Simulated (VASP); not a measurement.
Input of a VASP 6.6.1 run:

The input POSCAR:

```
InP
1.0
    0.0000000000      3.0424012683      2.8530071196
    3.0424012683      0.0000000000      2.8530071196
    3.0424012683      3.0424012683      0.0000000000
In P
1 1
Direct
    0.0000000000      0.0000000000      0.0000000000
    0.2500000000      0.2500000000      0.2500000000
```

INCAR.step1

```
SYSTEM = InP
PREC = Accurate ; ENCUT = 520
EDIFF = 1E-5 ; ISMEAR = 0
SIGMA = 0.01 ; LREAL = .FALSE.
LASPH = .TRUE. ; NELM = 100
ALGO = Normal ; ISIF = 2
LWAVE = .TRUE. ; LCHARG = .FALSE.
GGA = PE ; NBANDS = 16
KPAR = 2
```

Contents of INCAR.step2:

```
SYSTEM = InP
PREC = Accurate ; ENCUT = 520
EDIFF = 1E-6 ; ISMEAR = 0
SIGMA = 0.01 ; LREAL = .FALSE.
LASPH = .TRUE. ; NELM = 100
ALGO = Normal ; ISIF = 2
LWAVE = .FALSE. ; LCHARG = .FALSE.
GGA = PE ; LHFCALC = .TRUE.
HFSCREEN = 0.2079 ; PRECFOCK = Normal
ISTART = 1 ; NBANDS = 16
KPAR = 2
```

Contents of KPOINTS:

```
Automatic mesh
0
G
  6 6 6
  0 0 0
```

Potentials or basis: VASP PAW PBE potentials, release 64 (In_d, P).

Launch:

```console
$ cat potpaw_PBE.64/In_d/POTCAR potpaw_PBE.64/P/POTCAR > POTCAR
$ cp INCAR.step1 INCAR
$ mpirun -np 2 vasp_std > vasp.out
$ cp INCAR.step2 INCAR
$ mpirun -np 2 vasp_std > vasp.out
```

Problem. Predict the band gap on the k mesh.

Solution. 1.00 eV.

Problem. What does it give for the pressure?

Solution. -2.0 GPa.

Stress tensor (GPa, compression positive):
```
-2.95  0.00  0.00
 0.00 -2.95  0.00
 0.00  0.00 -0.22
```

Caveat: the cell differs from its parent crystal (epitaxial xy strain +3.0%); the PAW data sets were made with another functional, which shifts forces and pressure a little; spin-orbit coupling is left out, which moves the levels of the heavy elements.

The HSE06 single point behind this (2 atoms in its input) took 17 min of wall time on 2 MPI ranks of Intel Xeon 6975P-C (Granite Rapids). The host was shared with other jobs, which can slow a run.
